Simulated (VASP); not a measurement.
# Al7Tl (Pm-3m) in VASP: relaxation of cell and atoms with PBE

Aim: the relaxation of cell and atoms of Al7Tl with PBE.

Program: VASP 6.6.1. These are calculated values, not measurements. Logs are shortened: lines on timing, memory, paths and dates and some standing lists are left out, and cuts for length are marked.

### 1 The cell of the first run

Symmetry: Pm-3m, No. 221, cubic system. Conventional cell: a = 5.401 Å, b = 5.401 Å, c = 5.401 Å, α = 90.00°, β = 90.00°, γ = 90.00°. Al (site symmetry 4/mmm) has 4 Al at 2.70 Å and 2 Tl at 2.70 Å within 3.6 Å. Al (site symmetry 4/mmm) has 6 Al at 2.70 Å within 3.6 Å. Al (site symmetry m-3m) has 6 Al at 2.70 Å within 3.6 Å. Tl (site symmetry m-3m) has 6 Al at 2.70 Å within 3.6 Å.

The cell was generated, and may not be a known phase.

### 2 Relaxation of cell and atoms, PBE

The input, INCAR:

```
SYSTEM = Al7Tl
PREC = Accurate
ENCUT = 500
EDIFF = 1E-7
ISMEAR = 0
SIGMA = 0.1
LREAL = .False.
LASPH = .True.
NELM = 120
ALGO = Normal
ISIF = 3
LWAVE = .False.
LCHARG = .False.
GGA = PE
IBRION = 2
NSW = 90
EDIFFG = -0.04
GGA_COMPAT = .False.
NELMIN = 4
```

The input, KPOINTS:

```
Automatic mesh
0
Gamma
  4 4 4
  0 0 0
```

The input, POSCAR:

```
Al7Tl
1.0
    5.4005470900      0.0000000000      0.0000000000
    0.0000000000      5.4005470900      0.0000000000
    0.0000000000      0.0000000000      5.4005470900
Al Tl
7 1
Direct
    0.5000000000      0.0000000000      0.0000000000
    0.0000000000      0.5000000000      0.0000000000
    0.0000000000      0.0000000000      0.5000000000
    0.0000000000      0.5000000000      0.5000000000
    0.5000000000      0.0000000000      0.5000000000
    0.5000000000      0.5000000000      0.0000000000
    0.5000000000      0.5000000000      0.5000000000
    0.0000000000      0.0000000000      0.0000000000
```

Potentials or basis: VASP PAW PBE potentials, release 64 (Al, Tl_d).

Launch:

```sh
$ cat potpaw_PBE.64/Al/POTCAR potpaw_PBE.64/Tl_d/POTCAR > POTCAR
$ mpirun -np 1 vasp_std > vasp.out
```

OUTCAR:

```text
SYSTEM = Al7Tl
   PREC = Accurate
   ENCUT = 500
   EDIFF = 1E-7
   ISMEAR = 0
   LREAL = .False.
   LASPH = .True.
   NELM = 120
   ISIF = 3
   GGA = PE
   IBRION = 2
   NSW = 90
   EDIFFG = -0.04
   NELMIN = 4

 ion  position               nearest neighbor table
   1  0.500  0.000  0.000-   5 2.70   6 2.70   8 2.70   5 2.70   6 2.70   8 2.70
   2  0.000  0.500  0.000-   4 2.70   6 2.70   8 2.70   4 2.70   8 2.70   6 2.70
   3  0.000  0.000  0.500-   4 2.70   5 2.70   8 2.70   8 2.70   4 2.70   5 2.70
   4  0.000  0.500  0.500-   2 2.70   3 2.70   7 2.70   2 2.70   3 2.70   7 2.70
   5  0.500  0.000  0.500-   1 2.70   3 2.70   7 2.70   1 2.70   7 2.70   3 2.70
   6  0.500  0.500  0.000-   1 2.70   2 2.70   7 2.70   7 2.70   1 2.70   2 2.70
   7  0.500  0.500  0.500-   4 2.70   5 2.70   6 2.70   6 2.70   5 2.70   4 2.70
   8  0.000  0.000  0.000-   1 2.70   2 2.70   3 2.70   3 2.70   2 2.70   1 2.70

  LATTYP: Found a simple cubic cell.
 ALAT       =     5.4005470900

  Lattice vectors:

 A1 = (   5.4005470900,   0.0000000000,   0.0000000000)
 A2 = (   0.0000000000,   5.4005470900,   0.0000000000)
 A3 = (   0.0000000000,   0.0000000000,   5.4005470900)

Analysis of symmetry for initial positions (statically):
=====================================================================
 Subroutine PRICEL returns:
 Original cell was already a primitive cell.

 Routine SETGRP: Setting up the symmetry group for a
 simple cubic supercell.

 Subroutine GETGRP returns: Found 48 space group operations
 (whereof 48 operations were pure point group operations)
 out of a pool of 48 trial point group operations.

The static configuration has the point symmetry O_h .

Analysis of symmetry for dynamics (positions and initial velocities):
=====================================================================
 Subroutine PRICEL returns:
 Original cell was already a primitive cell.

 Routine SETGRP: Setting up the symmetry group for a
 simple cubic supercell.

 Subroutine GETGRP returns: Found 48 space group operations
 (whereof 48 operations were pure point group operations)
 out of a pool of 48 trial point group operations.

The dynamic configuration has the point symmetry O_h .

 Subroutine INISYM returns: Found 48 space group operations
 (whereof 48 operations are pure point group operations),
 and found     1 'primitive' translations

----------------------------------------------------------------------------------------

                                     Primitive cell

  volume of cell :     157.5119

  direct lattice vectors                    reciprocal lattice vectors
     5.400547090  0.000000000  0.000000000     0.185166425  0.000000000  0.000000000
     0.000000000  5.400547090  0.000000000     0.000000000  0.185166425  0.000000000
     0.000000000  0.000000000  5.400547090     0.000000000  0.000000000  0.185166425

  length of vectors
     5.400547090  5.400547090  5.400547090     0.185166425  0.185166425  0.185166425

  position of ions in fractional coordinates (direct lattice)
     0.500000000  0.000000000  0.000000000
     0.000000000  0.500000000  0.000000000
     0.000000000  0.000000000  0.500000000
     0.000000000  0.500000000  0.500000000
     0.500000000  0.000000000  0.500000000
     0.500000000  0.500000000  0.000000000
     0.500000000  0.500000000  0.500000000
     0.000000000  0.000000000  0.000000000

  ion indices of the primitive-cell ions
   primitive index   ion index
[... 78 lines left out ...]
   EMIN   =  10.00;   EMAX   =-10.00  energy-range for DOS
   EFERMI =   0.00;   METHOD = LEGACY
   ISMEAR =     0;   SIGMA  =   0.10  broadening in eV -4-tet -1-fermi 0-gaus
   EFERMI_NEDOS =   21; number of points for ismear=-14 and -15
   IALGO  =     38    algorithm
   IMIX   =      4    mixing-type and parameters
     AMIX     =   0.40;   BMIX     =  1.00
     AMIX_MAG =   1.60;   BMIX_MAG =  1.00
  volume/ion in A,a.u.               =      19.69       132.87
  Fermi-wavevector in a.u.,A,eV,Ry     =   0.982042  1.855790 13.121546  0.964406
  Thomas-Fermi vector in A             =   2.113094
   LORBIT       =      0    0 simple, 1 ext, 2 COOP (PROOUT), +10 PAW based schemes
   GGA     = PE    functional components
   LHFCALC =     F    Hartree Fock is set to
   AEXX    =    0.0000 exact exchange contribution
   IVDW    =     0    specifies the selected vdW correction
   LEPSILON=     F    determine dielectric tensor
   LRPA    =     F    only Hartree local field effects (RPA)
 conjugate gradient relaxation of ions
 non-spin polarized calculation
 Gauss-broadening in eV      SIGMA  =   0.10
  energy-cutoff  :      500.00
  volume of cell :      157.51
 maximum number of plane-waves:      4032
 NGX is ok and might be reduce to    40

--------------------------------------- Ionic step        1  -------------------------------------------

 number of electron      34.0000002 magnetization

 Free energy of the ion-electron system (eV)
  ---------------------------------------------------
  ext. energy  EPLUGINS =         0.00000000
  ---------------------------------------------------
  free energy    TOTEN  =       -25.08883739 eV

  energy without entropy =      -25.06509247  energy(sigma->0) =      -25.07696493

------------------------ aborting loop because EDIFF is reached ----------------------------------------

  FORCE on cell =-STRESS in cart. coord.  units (eV):
  Direction    XX          YY          ZZ          XY          YZ          ZX
  --------------------------------------------------------------------------------------
  -------------------------------------------------------------------------------------
  Total        5.1046310      5.1046310      5.1046310      0.0000000      0.0000000     -0.0000000
  in kB       51.9232258     51.9232258     51.9232258      0.0000000      0.0000000     -0.0000000
  external PRESSURE =      51.9232258 kB  Pullay stress =       0.0000000 kB

 VOLUME and BASIS-vectors are now :
 -----------------------------------------------------------------------------
  energy-cutoff  :      500.00
  volume of cell :      157.51
      direct lattice vectors                 reciprocal lattice vectors
     5.400547090  0.000000000  0.000000000     0.185166425  0.000000000  0.000000000
     0.000000000  5.400547090  0.000000000     0.000000000  0.185166425  0.000000000
     0.000000000  0.000000000  5.400547090     0.000000000  0.000000000  0.185166425

 POSITION                                       TOTAL-FORCE (eV/Angst)
 -----------------------------------------------------------------------------------
      2.70027      0.00000      0.00000         0.000000      0.000000      0.000000
      0.00000      2.70027      0.00000         0.000000      0.000000      0.000000
      0.00000      0.00000      2.70027         0.000000      0.000000      0.000000
      0.00000      2.70027      2.70027         0.000000      0.000000      0.000000
      2.70027      0.00000      2.70027         0.000000      0.000000      0.000000
      2.70027      2.70027      0.00000         0.000000      0.000000      0.000000
      2.70027      2.70027      2.70027         0.000000      0.000000      0.000000
      0.00000      0.00000      0.00000         0.000000      0.000000      0.000000
 -----------------------------------------------------------------------------------
    total drift:                               -0.000000      0.000000      0.000000

  FREE ENERGIE OF THE ION-ELECTRON SYSTEM (eV)
  ---------------------------------------------------
  free  energy   TOTEN  =       -25.0888373890 eV

  energy  without entropy=      -25.0650924685  energy(sigma->0) =      -25.07696493

--------------------------------------- Ionic step        2  -------------------------------------------

 number of electron      34.0000002 magnetization

 Free energy of the ion-electron system (eV)
  ---------------------------------------------------
  ext. energy  EPLUGINS =         0.00000000
  ---------------------------------------------------
  free energy    TOTEN  =       -25.30730587 eV

  energy without entropy =      -25.29648235  energy(sigma->0) =      -25.30189411

 E-fermi :   5.5138     XC(G=0):  -9.4960

 val. band max:        5.3894078300   @ k =   0.2500   0.0000   0.0000
 cond. band min:       5.5701943055   @ k =   0.2500   0.2500   0.0000
 fundamental gap:      0.1807864756
 Fermi energy:         5.5137675615

 k-point     1 :       0.0000    0.0000    0.0000
  band No.  band energies     occupation
      1      -6.2535      2.00000
      2      -6.2535      2.00000
      3      -5.9800      2.00000
      4      -5.9800      2.00000
      5      -5.9800      2.00000
      6      -4.0540      2.00000
[... 239 lines left out ...]
     21       8.3688      0.00000
     22       8.4996      0.00000

------------------------ aborting loop because EDIFF is reached ----------------------------------------

  FORCE on cell =-STRESS in cart. coord.  units (eV):
  Direction    XX          YY          ZZ          XY          YZ          ZX
  --------------------------------------------------------------------------------------
  -------------------------------------------------------------------------------------
  Total       -0.3032764     -0.3032764     -0.3032764      0.0000000     -0.0000000      0.0000000
  in kB       -2.8166620     -2.8166620     -2.8166620      0.0000000     -0.0000000      0.0000000
  external PRESSURE =      -2.8166620 kB  Pullay stress =       0.0000000 kB

 VOLUME and BASIS-vectors are now :
 -----------------------------------------------------------------------------
  energy-cutoff  :      500.00
  volume of cell :      172.51
      direct lattice vectors                 reciprocal lattice vectors
     5.566790071 -0.000000000 -0.000000000     0.179636736 -0.000000000 -0.000000000
     0.000000000  5.566790071  0.000000000     0.000000000  0.179636736 -0.000000000
     0.000000000  0.000000000  5.566790071     0.000000000 -0.000000000  0.179636736

 POSITION                                       TOTAL-FORCE (eV/Angst)
 -----------------------------------------------------------------------------------
      2.78340     -0.00000     -0.00000        -0.000000     -0.000000      0.000000
      0.00000      2.78340      0.00000         0.000000      0.000000      0.000000
      0.00000      0.00000      2.78340        -0.000000      0.000000      0.000000
      0.00000      2.78340      2.78340         0.000000      0.000000      0.000000
      2.78340      0.00000      2.78340        -0.000000      0.000000      0.000000
      2.78340      2.78340      0.00000        -0.000000      0.000000      0.000000
      2.78340      2.78340      2.78340         0.000000      0.000000      0.000000
      0.00000      0.00000      0.00000        -0.000000     -0.000000      0.000000
 -----------------------------------------------------------------------------------
    total drift:                               -0.000000      0.000000      0.000000

  FREE ENERGIE OF THE ION-ELECTRON SYSTEM (eV)
  ---------------------------------------------------
  free  energy   TOTEN  =       -25.3073058658 eV

  energy  without entropy=      -25.2964823541  energy(sigma->0) =      -25.30189411

 reached required accuracy - stopping structural energy minimisation
```

Wall time 93 s (1 thread of Intel Xeon 8481C, shared host); peak memory 0.25 GiB.

What came out:

| Property | Result |
| --- | --- |
| Free energy | -25.3073 eV |
| Relaxed volume | 21.56 Å³/atom |
| Relaxed cell | a = 5.567 Å, b = 5.567 Å, c = 5.567 Å, α = 90.00°, β = 90.00°, γ = 90.00° |
| Space group after relaxing (to 0.1 Å) | Pm-3m (No. 221) |
| Energy gained by relaxing | 27.3 meV/atom |
| Ionic steps | 2 |
| Pressure after relaxing | -0.3 GPa |
| Band gap on the k mesh | zero (bands 17 and 18 overlap by 3.13 eV) |

The path:
| step | energy change (eV) | largest force (eV/Å) | pressure (GPa) | volume (Å³) |
| --- | --- | --- | --- | --- |
| 1 | 0.0000 | 0.0000 | 5.19 | 157.51 |
| 2 | -0.2185 | 0.0000 | -0.28 | 172.51 |

Final structure:
```
Al Tl
1.0
     5.56679    0.00000    0.00000
     0.00000    5.56679    0.00000
     0.00000    0.00000    5.56679
Al Tl
7 1
Cartesian
  2.7834 0.0000 0.0000
  0.0000 2.7834 0.0000
  0.0000 0.0000 2.7834
  0.0000 2.7834 2.7834
  2.7834 0.0000 2.7834
  2.7834 2.7834 0.0000
  2.7834 2.7834 2.7834
  0.0000 0.0000 0.0000
```

Levels at points of the mesh, in eV from the Fermi level:
```
           k point  band 14  band 15  band 16  band 17  band 18  band 19  band 20  band 21
(0.00, 0.00, 0.00)    -0.45    -0.45    -0.45    -0.36    -0.36    -0.36    -0.16    -0.16
(0.50, 0.00, 0.00)    -2.53    -2.53     0.41     0.65     0.65     0.67     0.74     0.74
(0.50, 0.50, 0.00)    -1.64    -1.54    -1.42    -1.42     1.78     1.87     1.87     2.32
(0.50, 0.50, 0.50)     2.76     2.76     2.76     2.76     2.76     2.76     2.86     2.86
```

Caveat: spin-orbit coupling is left out, which moves the levels of the heavy elements.

The gap in the log of VASP goes by the Fermi energy; the results here count the filled bands.